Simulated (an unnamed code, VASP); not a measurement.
# AlCd2 in VASP and in the unnamed code

```
CELL_PARAMETERS angstrom
0.00000 4.10259 4.10259
4.10259 0.00000 4.10259
4.10259 4.10259 0.00000
ATOMIC_POSITIONS crystal
Al 0.50000 0.50000 0.50000
Al 0.75000 0.75000 0.75000
Cd 0.12500 0.12500 0.12500
Cd 0.62500 0.12500 0.12500
Cd 0.12500 0.12500 0.62500
Cd 0.12500 0.62500 0.12500
```

Alike in both runs: functional PBE; k mesh 8 × 8 × 8; occupations gaussian, width 0.1 eV; no spin polarisation.

The unnamed code relaxed the structure, and its values are those at the end. VASP's run is a single point on that final structure, the one shown.

|  | VASP | unnamed code |
| --- | --- | --- |
| version | VASP 6.6.1 | unnamed code |
| potentials or method | VASP PAW PBE potentials, release 64 (Al, Cd) | scalar-relativistic, plane waves, PAW |
| plane-wave cutoff (eV) | 520 | 420 |
| valence electrons in the cell | 54 | 86 |

|  | VASP | unnamed code | unnamed code less VASP |
| --- | --- | --- | --- |
| gap on the k mesh at the Fermi level (eV) | none | none | - |
| pressure (GPa) | 0.2 | 0.0 | -0.26 |

A gap of «none» marks a metal or a gap that the smearing closes. VASP's potentials hold 54 valence electrons a cell and the unnamed code's 86, so a difference there can come from the potentials and not from the codes.

How long it took:

- unnamed code: 41 s of wall time on 1 thread of an AMD EPYC 7R43 (Zen 3), started by `dft run input.yaml --threads 1 --pin off --max-ram 2560MiB --backend cpu --events-out ev --progress --plain --runs-dir out`.

Each run was timed once on a shared host, so it is rough. The unnamed code's time covers its whole relaxation, of 3 steps. The unnamed code was a development build. These times show the scale of the cost.
